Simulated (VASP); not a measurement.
Set up this calculation in VASP 6.6.1, as the native input.

```yaml
Task: relaxation of cell and atoms
Functional: r2SCAN
Potentials_or_basis: VASP PAW PBE potentials, release 64 (Zn, O)
Cutoff: 600 eV
k_mesh: 12 × 12 × 12
Occupations: gaussian, width 0.1 eV
Spin: no spin polarisation
Dipole_correction: no
Further_INCAR_settings: ALGO = Normal; EDIFF = 1e-06; IBRION = 2; EDIFFG = -0.05; NSW = 80; ISIF = 3
```

ZnO:

```
CELL_PARAMETERS angstrom
1.49042 0.86049 2.39626
-1.49042 0.86049 2.39626
0.00000 -1.72098 2.39626
ATOMIC_POSITIONS crystal
Zn 0.00000 0.00000 0.00000
O 0.50000 0.50000 0.50000
```

These files were run (other wordings do the same):

POSCAR

```
ZnO
1.0
    1.4904154790      0.8604917780      2.3962612388
   -1.4904154790      0.8604917780      2.3962612388
    0.0000000000     -1.7209835560      2.3962612388
Zn O
1 1
Direct
    0.0000000000      0.0000000000      0.0000000000
    0.5000000000      0.5000000000      0.5000000000
```

INCAR.step1

```
PREC = Accurate
ENCUT = 600
ISMEAR = 0
SIGMA = 0.1
LREAL = False
LASPH = True
NELM = 100
GGA = PE
ALGO = Normal
EDIFF = 1E-4
LWAVE = True
LCHARG = False
```

INCAR.step2

```
PREC = Accurate
ENCUT = 600
EDIFF = 1E-6
ISMEAR = 0
SIGMA = 0.1
LREAL = False
LASPH = True
NELM = 100
ALGO = Normal
ISIF = 3
LWAVE = False
LCHARG = False
METAGGA = R2SCAN
LMIXTAU = True
IBRION = 2
NSW = 80
EDIFFG = -0.05
ISTART = 1
```

KPOINTS

```
regular mesh
0
Gamma
  12 12 12
```

Potentials or basis: VASP PAW PBE potentials, release 64 (Zn, O).

The run is started by

```sh
$ cat potpaw_PBE.64/Zn/POTCAR potpaw_PBE.64/O/POTCAR > POTCAR
$ cp INCAR.step1 INCAR
$ mpirun -np 1 vasp_std > vasp.out
$ cp INCAR.step2 INCAR
$ mpirun -np 1 vasp_std > vasp.out
```

Results of the run:

```json
{
  "Relaxed volume": "9.78 Å³/atom",
  "Relaxed cell": "a = 3.019 Å, b = 3.019 Å, c = 3.019 Å, α = 60.25°, β = 60.25°, γ = 60.25°",
  "Space group after relaxing (to 0.1 Å)": "Fm-3m (No. 225)",
  "Energy gained by relaxing": "20.5 meV/atom",
  "Ionic steps": "5",
  "Pressure after relaxing": "-0.1 GPa",
  "Band gap on the k mesh": "1.51 eV (least direct gap 2.89 eV)"
}
```

Caveat: the PAW data sets were made with another functional, which shifts forces and pressure a little.

It took 6.4 min on 1 thread of AMD EPYC 9R45 96-Core Processor (Zen 5) (shared host), peak memory 0.17 GiB.
